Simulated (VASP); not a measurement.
# In3GaAs4 (I-42m) in VASP: notebook

In3GaAs4 is run at these levels: r2SCAN, PBE; tasks: single point, relaxation of cell and atoms.

Program: VASP 6.6.1. These are calculated values, not measurements. Logs are shortened: lines on timing, memory, paths and dates and some standing lists are left out, and cuts for length are marked.

## (1) The cell of the first run

Symmetry: I-42m, No. 121, tetragonal system. The conventional cell has a = 6.000 Å, b = 6.000 Å, c = 11.981 Å, α = 90.00°, β = 90.00°, γ = 90.00°. Ga (site symmetry -42m) has 4 As at 2.47 Å within 3.3 Å. Within 3.3 Å of As (site symmetry m) lie 1 Ga at 2.47 Å and 3 In at 2.63 to 2.65 Å. In (site symmetry -4) has 4 As at 2.63 Å within 3.5 Å. Within 3.5 Å of In (site symmetry -42m) lie 4 As at 2.65 Å.

## (2) Single point, r2SCAN

Input file POSCAR:

```
In3GaAs4
1.0
   -2.9997818528      2.9997818528      5.9904544933
    2.9997818528     -2.9997818528      5.9904544933
    2.9997818528      2.9997818528     -5.9904544933
Ga As In
1 4 3
Direct
    0.0000000000      0.0000000000      0.0000000000
    0.3570080121      0.3570080121      0.4741751735
    0.1171671614      0.6429919879      0.0000000000
    0.8828328386      0.8828328386      0.5258248265
    0.6429919879      0.1171671614      0.0000000000
    0.7500000000      0.2500000000      0.5000000000
    0.5000000000      0.5000000000      0.0000000000
    0.2500000000      0.7500000000      0.5000000000
```

Input file INCAR.step1:

```
PREC = Accurate
ENCUT = 520
ISMEAR = -1
SIGMA = 0.02
LREAL = F
LASPH = T
NELM = 60
NBANDS = 46
GGA = PE
ALGO = Normal
EDIFF = 1E-4
LWAVE = T
LCHARG = F
```

Input file INCAR.step2:

```
PREC = Accurate
ENCUT = 520
EDIFF = 1E-7
ISMEAR = -1
SIGMA = 0.02
LREAL = F
LASPH = T
NELM = 60
ALGO = Normal
ISIF = 2
LWAVE = F
LCHARG = T
METAGGA = R2SCAN
LMIXTAU = T
LELF = T
LVHAR = T
NBANDS = 46
ISTART = 1
```

Input file KPOINTS:

```
regular mesh
0
Gamma
  6 6 6
```

Potentials or basis: VASP PAW PBE potentials, release 64 (Ga_d, As, In_d).

On the command line:

```bash
$ cat potpaw_PBE.64/Ga_d/POTCAR potpaw_PBE.64/As/POTCAR potpaw_PBE.64/In_d/POTCAR > POTCAR
$ cp INCAR.step1 INCAR
$ mpirun -np 1 vasp_std > vasp.out
$ cp INCAR.step2 INCAR
$ mpirun -np 1 vasp_std > vasp.out
```

OUTCAR:

```text
PREC = Accurate
   ENCUT = 520
   EDIFF = 1E-7
   ISMEAR = -1
   LREAL = F
   LASPH = T
   NELM = 60
   ISIF = 2
   METAGGA = R2SCAN
   ISTART = 1

 ion  position               nearest neighbor table
   1  0.000  0.000  0.000-   2 2.47   4 2.47   3 2.47   5 2.47
   2  0.357  0.357  0.474-   1 2.47   6 2.63   8 2.63   7 2.65
   3  0.117  0.643  0.000-   1 2.47   8 2.63   6 2.63   7 2.65
   4  0.883  0.883  0.526-   1 2.47   6 2.63   8 2.63   7 2.65
   5  0.643  0.117  0.000-   1 2.47   6 2.63   8 2.63   7 2.65
   6  0.750  0.250  0.500-   2 2.63   3 2.63   4 2.63   5 2.63
   7  0.500  0.500  0.000-   3 2.65   5 2.65   2 2.65   4 2.65
   8  0.250  0.750  0.500-   2 2.63   4 2.63   5 2.63   3 2.63

  LATTYP: Found a body centered tetragonal cell.
 ALAT       =     5.9995637056
 C/A-ratio  =     1.9969633751

  Lattice vectors:

 A1 = (  -2.9997818528,   2.9997818528,   5.9904544933)
 A2 = (   2.9997818528,  -2.9997818528,   5.9904544933)
 A3 = (   2.9997818528,   2.9997818528,  -5.9904544933)

Analysis of symmetry for initial positions (statically):
=====================================================================
 Subroutine PRICEL returns:
 Original cell was already a primitive cell.

 Routine SETGRP: Setting up the symmetry group for a
 body centered tetragonal supercell.

 Subroutine GETGRP returns: Found  8 space group operations
 (whereof  8 operations were pure point group operations)
 out of a pool of 16 trial point group operations.

The static configuration has the point symmetry D_2d.

Analysis of symmetry for dynamics (positions and initial velocities):
=====================================================================
 Subroutine PRICEL returns:
 Original cell was already a primitive cell.

 Routine SETGRP: Setting up the symmetry group for a
 body centered tetragonal supercell.

 Subroutine GETGRP returns: Found  8 space group operations
 (whereof  8 operations were pure point group operations)
 out of a pool of 16 trial point group operations.

The dynamic configuration has the point symmetry D_2d.

 Subroutine INISYM returns: Found  8 space group operations
 (whereof  8 operations are pure point group operations),
 and found     1 'primitive' translations

----------------------------------------------------------------------------------------

                                     Primitive cell

  volume of cell :     215.6250

  direct lattice vectors                    reciprocal lattice vectors
    -2.999781853  2.999781853  5.990454493     0.000000000  0.166678787  0.083466121
     2.999781853 -2.999781853  5.990454493     0.166678787  0.000000000  0.083466121
     2.999781853  2.999781853 -5.990454493     0.166678787  0.166678787  0.000000000

  length of vectors
     7.340499122  7.340499122  7.340499122     0.186409258  0.186409258  0.235719401

  position of ions in fractional coordinates (direct lattice)
     0.000000000  0.000000000  0.000000000
     0.357008012  0.357008012  0.474175174
     0.117167161  0.642991988  0.000000000
     0.882832839  0.882832839  0.525824826
     0.642991988  0.117167161  0.000000000
     0.750000000  0.250000000  0.500000000
     0.500000000  0.500000000  0.000000000
     0.250000000  0.750000000  0.500000000

  ion indices of the primitive-cell ions
   primitive index   ion index
                 1           1
                 2           2
                 3           3
                 4           4
                 5           5
                 6           6
                 7           7
                 8           8

----------------------------------------------------------------------------------------

 KPOINTS: regular mesh

Automatic generation of k-mesh.
 Grid dimensions read from file:
 generate k-points for:    6    6    6

 Generating k-lattice:

  Cartesian coordinates                     Fractional coordinates (reciprocal lattice)
     0.000000000  0.027779798  0.013911020     0.166666667  0.000000000  0.000000000
     0.027779798  0.000000000  0.013911020     0.000000000  0.166666667  0.000000000
     0.027779798  0.027779798  0.000000000     0.000000000  0.000000000  0.166666667

  Length of vectors
     0.031068210  0.031068210  0.039286567

  Shift w.r.t. Gamma in fractional coordinates (k-lattice)
     0.000000000  0.000000000  0.000000000

 Subroutine IBZKPT returns following result:
 ===========================================

 Found     30 irreducible k-points:

 Following reciprocal coordinates:
            Coordinates               Weight
  0.000000  0.000000  0.000000      1.000000
  0.166667  0.000000 -0.000000      8.000000
  0.333333  0.000000  0.000000      8.000000
  0.500000  0.000000 -0.000000      4.000000
  0.166667  0.166667 -0.000000      8.000000
  0.333333  0.166667 -0.000000     16.000000
[... 16 lines left out ...]
 -0.333333 -0.333333  0.166667      8.000000
 -0.166667 -0.333333  0.166667      8.000000
 [... further k-points ...]
   k-points           NKPTS =     30   k-points in BZ     NKDIM =     30   number of bands    NBANDS=     46
   number of dos      NEDOS =    301   number of ions     NIONS =      8
   total plane-waves  NPLWV = 175616
   dimension x,y,z NGX =    56 NGY =   56 NGZ =   56
   dimension x,y,z NGXF=   112 NGYF=  112 NGZF=  112
   ions per type =               1   4   3
   NGX,Y,Z   is equivalent  to a cutoff of  12.68, 12.68, 12.68 a.u.
   NGXF,Y,Z  is equivalent  to a cutoff of  25.37, 25.37, 25.37 a.u.
 SYSTEM =  unknown system
   PREC   = accura    normal or accurate (medium, high low for compatibility)
   ISTART =      1    job   : 0-new  1-cont  2-samecut
   ICHARG =      0    charge: 1-file 2-atom 10-const
   ISPIN  =      1    spin polarized calculation?
   LNONCOLLINEAR =      F non collinear calculations
   LSORBIT =      F    spin-orbit coupling
   LASPH  =      T    aspherical Exc in radial PAW
   ENCUT  =  520.0 eV  38.22 Ry    6.18 a.u.  13.65 13.65 13.65*2*pi/ulx,y,z
   NELM   =     60;   NELMIN=  2; NELMDL=  0     # of ELM steps
   EDIFF  = 0.1E-06   stopping-criterion for ELM
   LREAL  =      F    real-space projection
   EDIFFG = 0.1E-05   stopping-criterion for IOM
   NSW    =      0    number of steps for IOM
   IBRION =     -1    ionic relax: 0-MD 1-quasi-New 2-CG
   NFREE  =      0    steps in history (QN), initial steepest desc. (CG)
   ISIF   =      2    stress and relaxation
   ISYM   =      2    0-nonsym 1-usesym 2-fastsym
   POTIM  = 0.5000    time-step for ionic-motion
   TEBEG  =    0.0;   TEEND  =   0.0 temperature during run
   PSTRESS=    0.0 pullay stress
   NELECT =      72.0000    total number of electrons
   NUPDOWN=      -1.0000    fix difference up-down
   EMIN   =  10.00;   EMAX   =-10.00  energy-range for DOS
   EFERMI =   0.00;   METHOD = LEGACY
   ISMEAR =    -1;   SIGMA  =   0.02  broadening in eV -4-tet -1-fermi 0-gaus
   EFERMI_NEDOS =   21; number of points for ismear=-14 and -15
   IALGO  =     38    algorithm
   IMIX   =      4    mixing-type and parameters
     AMIX     =   0.40;   BMIX     =  1.00
     AMIX_MAG =   1.60;   BMIX_MAG =  1.00
  volume/ion in A,a.u.               =      26.95       181.89
  Fermi-wavevector in a.u.,A,eV,Ry     =   1.135758  2.146272 17.550797  1.289947
  Thomas-Fermi vector in A             =   2.272463
   LORBIT       =      0    0 simple, 1 ext, 2 COOP (PROOUT), +10 PAW based schemes
   METAGGA = R2SCAN    functional components
   LHFCALC =     F    Hartree Fock is set to
   AEXX    =    0.0000 exact exchange contribution
   IVDW    =     0    specifies the selected vdW correction
   LEPSILON=     F    determine dielectric tensor
   LRPA    =     F    only Hartree local field effects (RPA)
 non-spin polarized calculation
  energy-cutoff  :      520.00
  volume of cell :      215.62
 maximum number of plane-waves:      5831
 NGX is ok and might be reduce to    56
   NGX = 27   NGY = 27   NGZ = 27

 number of electron      72.0000009 magnetization

 Free energy of the ion-electron system (eV)
  ---------------------------------------------------
  ext. energy  EPLUGINS =         0.00000000
  ---------------------------------------------------
  free energy    TOTEN  =      -141.16762710 eV

  energy without entropy =     -141.16761286  energy(sigma->0) =     -141.16761998

 E-fermi :   4.0531     XC(G=0):  -9.6924

 val. band max:        3.9339331512   @ k =   0.0000   0.0000   0.0000
 cond. band min:       4.1560078634   @ k =   0.0000   0.0000   0.0000
 fundamental gap:      0.2220747122
 Fermi energy:         4.0530516730

 k-point     1 :       0.0000    0.0000    0.0000
  band No.  band energies     occupation
      1     -11.2703      2.00000
      2     -11.2672      2.00000
      3     -11.2672      2.00000
      4     -11.1691      2.00000
      5     -11.1673      2.00000
      6     -10.9955      2.00000
[... 38 lines left out ...]
     45       8.6691      0.00000
     46       8.6691      0.00000

 k-point     2 :       0.1667    0.0000   -0.0000
  band No.  band energies     occupation
      1     -11.2688      2.00000
      2     -11.2665      2.00000
      3     -11.2662      2.00000
      4     -11.1690      2.00000
      5     -11.1672      2.00000
      6     -10.9960      2.00000
[... 38 lines left out ...]
     45       8.6670      0.00000
     46       9.0956      0.00000

 k-point     3 :       0.3333    0.0000    0.0000
  band No.  band energies     occupation
      1     -11.2671      2.00000
      2     -11.2647      2.00000
      3     -11.2631      2.00000
      4     -11.1690      2.00000
      5     -11.1670      2.00000
      6     -11.0046      2.00000
[... 1018 lines left out ...]
     45       9.2854      0.00000
     46       9.4583      0.00000

 k-point    24 :      -0.1667   -0.3333    0.1667
  band No.  band energies     occupation
      1     -11.2687      2.00000
      2     -11.2680      2.00000
      3     -11.2651      2.00000
      4     -11.1691      2.00000
      5     -11.1673      2.00000
      6     -11.0017      2.00000
[... 38 lines left out ...]
     45       8.6954      0.00000
     46       9.1947      0.00000

 [... further k-points ...]

------------------------ aborting loop because EDIFF is reached ----------------------------------------

  FORCE on cell =-STRESS in cart. coord.  units (eV):
  Direction    XX          YY          ZZ          XY          YZ          ZX
  --------------------------------------------------------------------------------------
  -------------------------------------------------------------------------------------
  Total        0.0071039      0.0071039      0.0074057      0.0000000     -0.0000000      0.0000000
  in kB        0.0527844      0.0527844      0.0550269      0.0000000     -0.0000000      0.0000000
  external PRESSURE =       0.0535319 kB  Pullay stress =       0.0000000 kB

 VOLUME and BASIS-vectors are now :
 -----------------------------------------------------------------------------
  energy-cutoff  :      520.00
  volume of cell :      215.62
      direct lattice vectors                 reciprocal lattice vectors
    -2.999781853  2.999781853  5.990454493     0.000000000  0.166678787  0.083466121
     2.999781853 -2.999781853  5.990454493     0.166678787  0.000000000  0.083466121
     2.999781853  2.999781853 -5.990454493     0.166678787  0.166678787  0.000000000

 POSITION                                       TOTAL-FORCE (eV/Angst)
 -----------------------------------------------------------------------------------
      0.00000      0.00000      0.00000        -0.000000      0.000000     -0.000000
      1.42242      1.42242      1.43676         0.002059      0.002059     -0.000463
      1.57736     -1.57736      4.55370        -0.002059      0.002059      0.000463
      1.57736      1.57736      7.42721        -0.002059     -0.002059     -0.000463
     -1.57736      1.57736      4.55370         0.002059     -0.002059      0.000463
      0.00000      2.99978      2.99523        -0.000000      0.000000     -0.000000
      0.00000      0.00000      5.99045        -0.000000      0.000000     -0.000000
      2.99978      0.00000      2.99523        -0.000000      0.000000     -0.000000
 -----------------------------------------------------------------------------------
    total drift:                               -0.000047     -0.000047      0.000040

  FREE ENERGIE OF THE ION-ELECTRON SYSTEM (eV)
  ---------------------------------------------------
  free  energy   TOTEN  =      -141.1676271047 eV

  energy  without entropy=     -141.1676128587  energy(sigma->0) =     -141.16761998
```

Wall time 16 min (1 thread of Intel Xeon 6975P-C (Granite Rapids), shared host); peak memory 0.64 GiB.

Results:

```yaml
Free_energy: -141.1676 eV
Pressure: 0.0 GPa
Band_gap_on_the_k_mesh: 0.22 eV
```

Forces in eV/Å, atoms in the order of the input:
```
Ga   0.000  0.000  0.000
As   0.002  0.002  0.000
As  -0.002  0.002  0.000
As  -0.002 -0.002  0.000
As   0.002 -0.002  0.000
In   0.000  0.000  0.000
In   0.000  0.000  0.000
In   0.000  0.000  0.000
```

Caveat: semilocal functionals underestimate gaps, and a narrow one can read as zero; the PAW data sets were made with another functional, which shifts forces and pressure a little; spin-orbit coupling is left out, which moves the levels of the heavy elements.

## (3) Single point, r2SCAN

POSCAR is that of step 2.

Input file INCAR.step1:

```
SYSTEM = In3GaAs4
PREC = Accurate ; ENCUT = 520
ISMEAR = -1 ; SIGMA = 0.02
LREAL = .FALSE. ; LASPH = .TRUE.
NELM = 100 ; NBANDS = 46
GGA = PE ; ALGO = Normal
EDIFF = 1E-4 ; LWAVE = .TRUE.
LCHARG = .FALSE.
```

Input file INCAR.step2:

```
SYSTEM = In3GaAs4
PREC = Accurate ; ENCUT = 520
EDIFF = 1E-7 ; ISMEAR = -1
SIGMA = 0.02 ; LREAL = .FALSE.
LASPH = .TRUE. ; NELM = 100
ALGO = Normal ; ISIF = 2
LWAVE = .FALSE. ; LCHARG = .FALSE.
METAGGA = R2SCAN ; LMIXTAU = .TRUE.
NBANDS = 46 ; ISTART = 1
```

Input file KPOINTS:

```
regular mesh
0
G
  6 6 6
  0 0 0
```

Potentials or basis: VASP PAW PBE potentials, release 64 (Ga_d, As, In_d).

On the command line:

```bash
$ cat potpaw_PBE.64/Ga_d/POTCAR potpaw_PBE.64/As/POTCAR potpaw_PBE.64/In_d/POTCAR > POTCAR
$ cp INCAR.step1 INCAR
$ mpirun -np 1 vasp_std > vasp.out
$ cp INCAR.step2 INCAR
$ mpirun -np 1 vasp_std > vasp.out
```

Wall time 15 min (1 thread of Intel Xeon 6975P-C (Granite Rapids), shared host); peak memory 0.64 GiB.

Results (log left out):

- Free energy: -141.1676 eV
- Pressure: 0.0 GPa
- Band gap on the k mesh: 0.22 eV

Forces on the atoms (eV/Å):
```
Ga   0.000  0.000  0.000
As   0.002  0.002  0.000
As  -0.002  0.002  0.000
As  -0.002 -0.002  0.000
As   0.002 -0.002  0.000
In   0.000  0.000  0.000
In   0.000  0.000  0.000
In   0.000  0.000  0.000
```

Levels at points of the mesh, in eV from the valence-band top:
| k point | band 34 | band 35 | band 36 | band 37 | band 38 | band 39 |
| --- | --- | --- | --- | --- | --- | --- |
| (0.00, 0.00, 0.00) | -0.03 | 0.00 | 0.00 | 0.22 | 1.84 | 2.22 |
| (0.50, 0.00, 0.00) | -1.89 | -1.15 | -1.05 | 2.95 | 3.31 | 3.31 |
| (0.50, 0.50, 0.00) | -0.97 | -0.93 | -0.83 | 1.12 | 1.37 | 2.64 |
| (0.50, 0.50, 0.50) | -1.58 | -1.33 | -1.33 | 1.87 | 1.87 | 2.18 |

Caveat: semilocal functionals underestimate gaps, and a narrow one can read as zero; the PAW data sets were made with another functional, which shifts forces and pressure a little; spin-orbit coupling is left out, which moves the levels of the heavy elements.

## (4) Relaxation of cell and atoms, PBE

This run uses another cell than the first one, of 24.78 Å³/atom.

Input file INCAR:

```
PREC     = Accurate       # precision mode
ENCUT    = 600            # plane-wave cutoff, eV
EDIFF    = 1E-7           # SCF threshold, eV
ISMEAR   = -1             # smearing method
SIGMA    = 0.02           # smearing width, eV
LREAL    = False          # projectors in reciprocal space
LASPH    = True           # aspherical terms in the spheres
NELM     = 100            # most SCF steps
ALGO     = Normal         # electronic algorithm
ISIF     = 3              # what is computed and relaxed
LWAVE    = False          # write WAVECAR
LCHARG   = False          # write CHGCAR
GGA      = PE             # functional
IBRION   = 2              # ionic algorithm
NSW      = 80             # ionic steps
EDIFFG   = -0.005         # ionic threshold
```

Input file KPOINTS:

```
regular mesh
0
Gamma
  6 6 6
```

Input file POSCAR:

```
In3GaAs4
1.0
   -2.9152435817      2.9152435817      5.8304871635
    2.9152435817     -2.9152435817      5.8304871635
    2.9152435817      2.9152435817     -5.8304871635
Ga As In
1 4 3
Direct
    0.0000000000      0.0000000000      0.0000000000
    0.3750000000      0.3750000000      0.5000000000
    0.1250000000      0.6250000000      0.0000000000
    0.8750000000      0.8750000000      0.5000000000
    0.6250000000      0.1250000000      0.0000000000
    0.7500000000      0.2500000000      0.5000000000
    0.5000000000      0.5000000000      0.0000000000
    0.2500000000      0.7500000000      0.5000000000
```

On the command line:

```bash
$ cat potpaw_PBE.64/Ga_d/POTCAR potpaw_PBE.64/As/POTCAR potpaw_PBE.64/In_d/POTCAR > POTCAR
$ mpirun -np 1 vasp_std > vasp.out
```

Wall time 1.6 h (1 thread of Oxide Virtual Turin-like, shared host); peak memory 0.71 GiB.

Results (log left out):

| Item | Value |
| --- | --- |
| Free energy | -31.3684 eV |
| Relaxed volume | 28.06 Å³/atom |
| Relaxed cell | a = 7.441 Å, b = 7.441 Å, c = 7.441 Å, α = 131.78°, β = 131.78°, γ = 70.58° |
| Space group after relaxing (to 0.1 Å) | I-42m (No. 121) |
| Energy gained by relaxing | 120.8 meV/atom |
| Ionic steps | 10 |
| Pressure after relaxing | 0.0 GPa |
| Band gap on the k mesh | zero (filled and empty bands touch) |

Forces on the atoms (eV/Å):
```
Ga   0.000  0.000  0.000
As   0.001  0.001  0.002
As  -0.001  0.001 -0.002
As  -0.001 -0.001  0.002
As   0.001 -0.001 -0.002
In   0.000  0.000  0.000
In   0.000  0.000  0.000
In   0.000  0.000  0.000
```

Step by step:
| step | energy change (eV) | largest force (eV/Å) | pressure (GPa) | volume (Å³) |
| --- | --- | --- | --- | --- |
| 1 | 0.0000 | 1.3176 | 9.33 | 198.20 |
| 2 | -0.7294 | 0.3395 | -3.17 | 242.54 |
| 3 | -0.8696 | 0.5693 | -0.50 | 227.89 |
| 4 | -0.9258 | 0.3845 | -0.30 | 226.38 |
| 5 | -0.9654 | 0.0536 | 0.17 | 223.72 |
| 6 | -0.9654 | 0.0541 | 0.15 | 223.82 |
| 7 | -0.9662 | 0.0258 | -0.08 | 224.84 |
| 8 | -0.9662 | 0.0289 | -0.05 | 224.71 |
| 9 | -0.9664 | 0.0087 | -0.01 | 224.53 |
| 10 | -0.9664 | 0.0024 | 0.00 | 224.47 |

Final structure:
```cif
data_structure
_symmetry_space_group_name_H-M 'P 1'
_symmetry_Int_Tables_number 1
_cell_length_a 7.4407
_cell_length_b 7.4407
_cell_length_c 7.4407
_cell_angle_alpha 131.776
_cell_angle_beta 131.776
_cell_angle_gamma 70.584
_cell_volume 224.47
loop_
_atom_site_label
_atom_site_type_symbol
_atom_site_fract_x
_atom_site_fract_y
_atom_site_fract_z
_atom_site_occupancy
Ga1 Ga 0.00000 0.00000 0.00000 1
As1 As 0.35761 0.35761 0.47508 1
As2 As 0.11747 0.64239 0.00000 1
As3 As 0.88253 0.88253 0.52492 1
As4 As 0.64239 0.11747 0.00000 1
In1 In 0.75000 0.25000 0.50000 1
In2 In 0.50000 0.50000 0.00000 1
In3 In 0.25000 0.75000 0.50000 1
```

Levels at points of the mesh, in eV from the Fermi level:
```csv
k point,band 33,band 34,band 35,band 36,band 37,band 38,band 39,band 40
"(0.00, 0.00, 0.00)",-2.16,-0.44,-0.04,-0.01,-0.01,1.62,1.91,3.78
"(0.50, 0.00, 0.00)",-1.80,-1.75,-1.07,-0.98,2.45,2.77,2.91,3.19
"(0.50, 0.50, 0.00)",-0.96,-0.89,-0.86,-0.77,0.69,0.90,2.21,2.68
"(0.50, 0.50, 0.50)",-1.46,-1.46,-1.23,-1.23,1.64,1.64,1.87,1.97
```

Caveat: semilocal functionals underestimate gaps, and a narrow one can read as zero; spin-orbit coupling is left out, which moves the levels of the heavy elements.

The gap in the log of VASP goes by the Fermi energy; the results here count the filled bands.